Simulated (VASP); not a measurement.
# InSe (R3m) in VASP: single point with LDA

Aim: the single point of InSe with LDA.

Everything below comes from runs of VASP 6.6.1. Logs are shortened: lines on timing, memory, paths and dates and some standing lists are left out, and cuts for length are marked.

## 1. The cell of the first run

It takes space group R3m (No. 160, trigonal). Conventional cell: a = 4.047 Å, b = 4.047 Å, c = 25.826 Å, α = 90.00°, β = 90.00°, γ = 120.00°. In (site symmetry 3m) has 3 Se at 2.65 Å and 1 In at 2.80 Å within 3.5 Å. Within 3.5 Å of In (site symmetry 3m) lie 3 Se at 2.65 Å and 1 In at 2.80 Å. Within 3.5 Å of Se (site symmetry 3m) lie 3 In at 2.65 Å. Se (site symmetry 3m) has 3 In at 2.65 Å within 3.5 Å.

## 2. Single point, LDA

File INCAR:

```
SYSTEM = InSe
PREC = Accurate
ENCUT = 500
EDIFF = 1E-6
ISMEAR = 0
SIGMA = 0.1
LREAL = .False.
LASPH = .True.
NELM = 120
ALGO = Normal
ISIF = 2
LWAVE = .False.
LCHARG = .False.
NBANDS = 27
GGA_COMPAT = .False.
```

File KPOINTS:

```
regular mesh
0
Gamma
  6 6 6
  0 0 0
```

File POSCAR:

```
InSe
1.0
    2.0233426200      1.1681774100      8.6085246200
   -2.0233426200      1.1681774100      8.6085246200
    0.0000000000     -2.3363548200      8.6085246200
In Se
2 2
Direct
    0.1103465100      0.1103465100      0.1103465100
    0.0018301300      0.0018301300      0.0018301300
    0.6197098100      0.6197098100      0.6197098100
    0.8258115400      0.8258115400      0.8258115400
```

Potentials or basis: VASP PAW LDA potentials, release 64 (In_d, Se).

Command:

```bash
> cat potpaw_LDA.64/In_d/POTCAR potpaw_LDA.64/Se/POTCAR > POTCAR
> mpirun -np 1 vasp_std > vasp.out
```

OUTCAR:

```text
SYSTEM = InSe
   PREC = Accurate
   ENCUT = 500
   EDIFF = 1E-6
   ISMEAR = 0
   LREAL = .False.
   LASPH = .True.
   NELM = 120
   ISIF = 2

 ion  position               nearest neighbor table
   1  0.110  0.110  0.110-   4 2.65   4 2.65   4 2.65   2 2.80
   2  0.002  0.002  0.002-   3 2.65   3 2.65   3 2.65   1 2.80
   3  0.620  0.620  0.620-   2 2.65   2 2.65   2 2.65
   4  0.826  0.826  0.826-   1 2.65   1 2.65   1 2.65

  LATTYP: Found a trigonal (rhomboedric) cell.
 ALAT       =     8.9199355352
 COS(alpha) =     0.8970928796

  Lattice vectors:

 A1 = (   2.0233426200,   1.1681774100,   8.6085246200)
 A2 = (  -2.0233426200,   1.1681774100,   8.6085246200)
 A3 = (   0.0000000000,  -2.3363548200,   8.6085246200)

Analysis of symmetry for initial positions (statically):
=====================================================================
 Subroutine PRICEL returns:
 Original cell was already a primitive cell.

 Routine SETGRP: Setting up the symmetry group for a
 trigonal (rhombohedral) supercell.

 Subroutine GETGRP returns: Found  6 space group operations
 (whereof  6 operations were pure point group operations)
 out of a pool of 12 trial point group operations.

The static configuration has the point symmetry C_3v.

Analysis of symmetry for dynamics (positions and initial velocities):
=====================================================================
 Subroutine PRICEL returns:
 Original cell was already a primitive cell.

 Routine SETGRP: Setting up the symmetry group for a
 trigonal (rhombohedral) supercell.

 Subroutine GETGRP returns: Found  6 space group operations
 (whereof  6 operations were pure point group operations)
 out of a pool of 12 trial point group operations.

The dynamic configuration has the point symmetry C_3v.

 Subroutine INISYM returns: Found  6 space group operations
 (whereof  6 operations are pure point group operations),
 and found     1 'primitive' translations

----------------------------------------------------------------------------------------

                                     Primitive cell

  volume of cell :     122.0838

  direct lattice vectors                    reciprocal lattice vectors
     2.023342620  1.168177410  8.608524620     0.247115834  0.142672393  0.038721308
    -2.023342620  1.168177410  8.608524620    -0.247115834  0.142672393  0.038721308
     0.000000000 -2.336354820  8.608524620     0.000000000 -0.285344786  0.038721308

  length of vectors
     8.919935535  8.919935535  8.919935537     0.287960044  0.287960044  0.287960044

  position of ions in fractional coordinates (direct lattice)
     0.110346510  0.110346510  0.110346510
     0.001830130  0.001830130  0.001830130
     0.619709810  0.619709810  0.619709810
     0.825811540  0.825811540  0.825811540

  ion indices of the primitive-cell ions
   primitive index   ion index
                 1           1
                 2           2
                 3           3
                 4           4

----------------------------------------------------------------------------------------

 KPOINTS: regular mesh

Automatic generation of k-mesh.
 Grid dimensions read from file:
 generate k-points for:    6    6    6

 Generating k-lattice:

  Cartesian coordinates                     Fractional coordinates (reciprocal lattice)
     0.041185972  0.023778732  0.006453551     0.166666667  0.000000000  0.000000000
    -0.041185972  0.023778732  0.006453551     0.000000000  0.166666667  0.000000000
     0.000000000 -0.047557464  0.006453551     0.000000000  0.000000000  0.166666667

  Length of vectors
     0.047993341  0.047993341  0.047993341

  Shift w.r.t. Gamma in fractional coordinates (k-lattice)
     0.000000000  0.000000000  0.000000000

 Subroutine IBZKPT returns following result:
 ===========================================

 Found     32 irreducible k-points:

 Following reciprocal coordinates:
            Coordinates               Weight
  0.000000  0.000000  0.000000      1.000000
  0.166667  0.000000  0.000000      6.000000
  0.333333  0.000000  0.000000      6.000000
  0.500000 -0.000000  0.000000      3.000000
  0.166667  0.166667  0.000000      6.000000
  0.333333  0.166667  0.000000     12.000000
[... 16 lines left out ...]
  0.500000  0.500000  0.166667      6.000000
 -0.333333  0.500000  0.166667     12.000000
 [... further k-points ...]
   k-points           NKPTS =     32   k-points in BZ     NKDIM =     32   number of bands    NBANDS=     27
   number of dos      NEDOS =    301   number of ions     NIONS =      4
   total plane-waves  NPLWV = 343000
   dimension x,y,z NGX =    70 NGY =   70 NGZ =   70
   dimension x,y,z NGXF=   140 NGYF=  140 NGZF=  140
   ions per type =               2   2
   NGX,Y,Z   is equivalent  to a cutoff of  13.05, 13.05, 13.05 a.u.
   NGXF,Y,Z  is equivalent  to a cutoff of  26.09, 26.09, 26.09 a.u.
 SYSTEM =  InSe
   PREC   = accura    normal or accurate (medium, high low for compatibility)
   ISTART =      0    job   : 0-new  1-cont  2-samecut
   ICHARG =      2    charge: 1-file 2-atom 10-const
   ISPIN  =      1    spin polarized calculation?
   LNONCOLLINEAR =      F non collinear calculations
   LSORBIT =      F    spin-orbit coupling
   LASPH  =      T    aspherical Exc in radial PAW
   ENCUT  =  500.0 eV  36.75 Ry    6.06 a.u.  16.26 16.26 16.26*2*pi/ulx,y,z
   NELM   =    120;   NELMIN=  2; NELMDL= -5     # of ELM steps
   EDIFF  = 0.1E-05   stopping-criterion for ELM
   LREAL  =      F    real-space projection
   EDIFFG = 0.1E-04   stopping-criterion for IOM
   NSW    =      0    number of steps for IOM
   IBRION =     -1    ionic relax: 0-MD 1-quasi-New 2-CG
   NFREE  =      0    steps in history (QN), initial steepest desc. (CG)
   ISIF   =      2    stress and relaxation
   ISYM   =      2    0-nonsym 1-usesym 2-fastsym
   POTIM  = 0.5000    time-step for ionic-motion
   TEBEG  =    0.0;   TEEND  =   0.0 temperature during run
   PSTRESS=    0.0 pullay stress
   NELECT =      38.0000    total number of electrons
   NUPDOWN=      -1.0000    fix difference up-down
   EMIN   =  10.00;   EMAX   =-10.00  energy-range for DOS
   EFERMI =   0.00;   METHOD = LEGACY
   ISMEAR =     0;   SIGMA  =   0.10  broadening in eV -4-tet -1-fermi 0-gaus
   EFERMI_NEDOS =   21; number of points for ismear=-14 and -15
   IALGO  =     38    algorithm
   IMIX   =      4    mixing-type and parameters
     AMIX     =   0.40;   BMIX     =  1.00
     AMIX_MAG =   1.60;   BMIX_MAG =  1.00
  volume/ion in A,a.u.               =      30.52       205.97
  Fermi-wavevector in a.u.,A,eV,Ry     =   1.109473  2.096599 16.747815  1.230930
  Thomas-Fermi vector in A             =   2.246013
   LORBIT       =      0    0 simple, 1 ext, 2 COOP (PROOUT), +10 PAW based schemes
   GGA     = CA    functional components
   LHFCALC =     F    Hartree Fock is set to
   AEXX    =    0.0000 exact exchange contribution
   IVDW    =     0    specifies the selected vdW correction
   LEPSILON=     F    determine dielectric tensor
   LRPA    =     F    only Hartree local field effects (RPA)
 non-spin polarized calculation
 Gauss-broadening in eV      SIGMA  =   0.10
  energy-cutoff  :      500.00
  volume of cell :      122.08
 maximum number of plane-waves:      3139
 NGX is ok and might be reduce to    70

 number of electron      38.0000000 magnetization

 Free energy of the ion-electron system (eV)
  ---------------------------------------------------
  ext. energy  EPLUGINS =         0.00000000
  ---------------------------------------------------
  free energy    TOTEN  =       -16.59897234 eV

  energy without entropy =      -16.59881805  energy(sigma->0) =      -16.59889520

 E-fermi :   3.5996     XC(G=0):  -9.0463

 val. band max:        3.4891170102   @ k =   0.5000   0.5000   0.5000
 cond. band min:       3.7100031755   @ k =   0.5000   0.5000   0.5000
 fundamental gap:      0.2208861652
 Fermi energy:         3.5995624028

 k-point     1 :       0.0000    0.0000    0.0000
  band No.  band energies     occupation
      1     -11.1988      2.00000
      2     -11.0115      2.00000
      3     -11.0115      2.00000
      4     -10.9291      2.00000
      5     -10.9291      2.00000
      6     -10.9168      2.00000
[... 19 lines left out ...]
     26       8.8576      0.00000
     27      10.5364      0.00000

 k-point     2 :       0.1667    0.0000    0.0000
  band No.  band energies     occupation
      1     -11.2052      2.00000
      2     -11.0924      2.00000
      3     -11.0298      2.00000
      4     -11.0080      2.00000
      5     -10.9237      2.00000
      6     -10.9112      2.00000
[... 19 lines left out ...]
     26       9.4055      0.00000
     27      10.0553      0.00000

 k-point     3 :       0.3333    0.0000    0.0000
  band No.  band energies     occupation
      1     -11.2803      2.00000
      2     -11.1688      2.00000
      3     -11.1364      2.00000
      4     -11.0068      2.00000
      5     -10.9373      2.00000
      6     -10.8759      2.00000
[... 19 lines left out ...]
     26       9.9270      0.00000
     27      10.6477      0.00000

 k-point     4 :       0.5000   -0.0000    0.0000
  band No.  band energies     occupation
      1     -11.3277      2.00000
      2     -11.2234      2.00000
      3     -11.1346      2.00000
      4     -11.0080      2.00000
      5     -10.9438      2.00000
      6     -10.8586      2.00000
[... 19 lines left out ...]
     26       9.8838      0.00000
     27      10.4941      0.00000
[... 516 lines left out ...]
      4     -11.0184      2.00000
      5     -10.9312      2.00000
      6     -10.8697      2.00000
[... 19 lines left out ...]
     26      10.4061      0.00000
     27      10.9614      0.00000

 k-point    23 :       0.5000    0.5000    0.1667
  band No.  band energies     occupation
      1     -11.2746      2.00000
      2     -11.1762      2.00000
      3     -11.1348      2.00000
      4     -11.0071      2.00000
      5     -10.9372      2.00000
      6     -10.8758      2.00000
[... 19 lines left out ...]
     26      10.3043      0.00000
     27      10.6598      0.00000

 k-point    24 :      -0.3333    0.5000    0.1667
  band No.  band energies     occupation
      1     -11.3117      2.00000
      2     -11.2214      2.00000
      3     -11.1346      2.00000
      4     -11.0185      2.00000
      5     -10.9312      2.00000
      6     -10.8697      2.00000
[... 19 lines left out ...]
     26      10.4993      0.00000
     27      10.8449      0.00000

 [... further k-points ...]

------------------------ aborting loop because EDIFF is reached ----------------------------------------

  FORCE on cell =-STRESS in cart. coord.  units (eV):
  Direction    XX          YY          ZZ          XY          YZ          ZX
  --------------------------------------------------------------------------------------
  -------------------------------------------------------------------------------------
  Total       -1.6923609     -1.6923609     -1.7573958      0.0000000      0.0000000      0.0000000
  in kB      -22.2098359    -22.2098361    -23.0633267      0.0000000      0.0000000      0.0000000
  external PRESSURE =     -22.4943329 kB  Pullay stress =       0.0000000 kB

 VOLUME and BASIS-vectors are now :
 -----------------------------------------------------------------------------
  energy-cutoff  :      500.00
  volume of cell :      122.08
      direct lattice vectors                 reciprocal lattice vectors
     2.023342620  1.168177410  8.608524620     0.247115834  0.142672393  0.038721308
    -2.023342620  1.168177410  8.608524620    -0.247115834  0.142672393  0.038721308
     0.000000000 -2.336354820  8.608524620     0.000000000 -0.285344786  0.038721308

 POSITION                                       TOTAL-FORCE (eV/Angst)
 -----------------------------------------------------------------------------------
      0.00000      0.00000      2.84976         0.000000      0.000000     -0.039406
      0.00000      0.00000      0.04726         0.000000      0.000000      0.039919
      0.00000      0.00000     16.00436         0.000000     -0.000000      0.134181
      0.00000      0.00000     21.32706         0.000000      0.000000     -0.134695
 -----------------------------------------------------------------------------------
    total drift:                                0.000000     -0.000000      0.000336

  FREE ENERGIE OF THE ION-ELECTRON SYSTEM (eV)
  ---------------------------------------------------
  free  energy   TOTEN  =       -16.5989723428 eV

  energy  without entropy=      -16.5988180547  energy(sigma->0) =      -16.59889520
```

It took 6.5 min on 1 thread of Intel Xeon (Emerald Rapids), shared host; peak memory 0.52 GiB.

What came out:

```
Free energy            : -16.5990 eV
Pressure               : -2.2 GPa
Largest force          : 0.135 eV/Å
Band gap on the k mesh : 0.22 eV
```

Forces in eV/Å, atoms in the order of the input:
```
In   0.000  0.000 -0.039
In   0.000  0.000  0.040
Se   0.000  0.000  0.134
Se   0.000  0.000 -0.135
```

Levels at points of the mesh, in eV from the valence-band top:
```tsv
k point	band 16	band 17	band 18	band 19	band 20	band 21	band 22	band 23
(0.00, 0.00, 0.00)	-1.24	-1.24	-1.21	-1.21	1.38	1.87	4.22	4.22
(0.50, 0.00, 0.00)	-2.23	-2.23	-2.22	-1.63	1.20	1.80	3.60	3.89
(0.50, 0.50, 0.00)	-2.47	-2.40	-2.03	-1.48	1.15	1.84	3.27	3.61
(0.50, 0.50, 0.50)	-1.32	-1.13	-1.13	0.00	0.22	1.91	4.16	4.16
```

Caveat: spin-orbit coupling is left out, which moves the levels of the heavy elements.
